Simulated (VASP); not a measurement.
## Re: single point with PBE

The system is Re.

```
Re
1.0
     2.86730    0.00000    0.00000
    -1.43365    2.48315    0.00000
     0.00000    0.00000    4.12550
Re
2
Direct
  0.33333 0.66667 0.25000
  0.66667 0.33333 0.75000
```

| Quantity | Value |
| --- | --- |
| Program | VASP 6.6.1 |
| Task | single point |
| Functional | PBE |
| Potentials or basis | VASP PAW PBE potentials, release 64 (Re) |
| Cutoff | 520 eV |
| k mesh | 18 × 18 × 10 |
| Occupations | gaussian, width 0.15 eV |
| Spin | no spin polarisation |
| Dipole correction | no |
| Further INCAR settings | ALGO = Normal; EDIFF = 1e-06; NBANDS = 14 |

The pressure is 11.3 GPa and the band gap on the k mesh is zero (bands 7 and 8 overlap by 3.15 eV).

Stress tensor (GPa, compression positive):
```
-2.81  0.00  0.00
 0.00 -2.81  0.00
 0.00  0.00 39.45
```

Levels at points of the mesh, in eV from the Fermi level:
| k point | band 5 | band 6 | band 7 | band 8 | band 9 | band 10 |
| --- | --- | --- | --- | --- | --- | --- |
| (0.00, 0.00, 0.00) | -0.88 | -0.88 | -0.69 | -0.69 | -0.21 | 1.99 |
| (0.50, 0.00, 0.00) | -2.23 | -0.50 | 0.24 | 2.92 | 3.84 | 5.07 |
| (0.00, 0.00, 0.50) | -2.37 | -2.37 | -1.70 | -1.70 | 2.75 | 2.75 |
| (0.50, 0.00, 0.50) | -0.16 | -0.16 | 0.82 | 0.82 | 3.51 | 3.51 |

It took 29 s on 1 thread of Intel(R) Xeon(R) 6975P-C (Granite Rapids) (shared host), peak memory 0.21 GiB.

Caveat: the stress differs along the axes, from -3 to 39 GPa; spin-orbit coupling is left out, which moves the levels of the heavy elements.
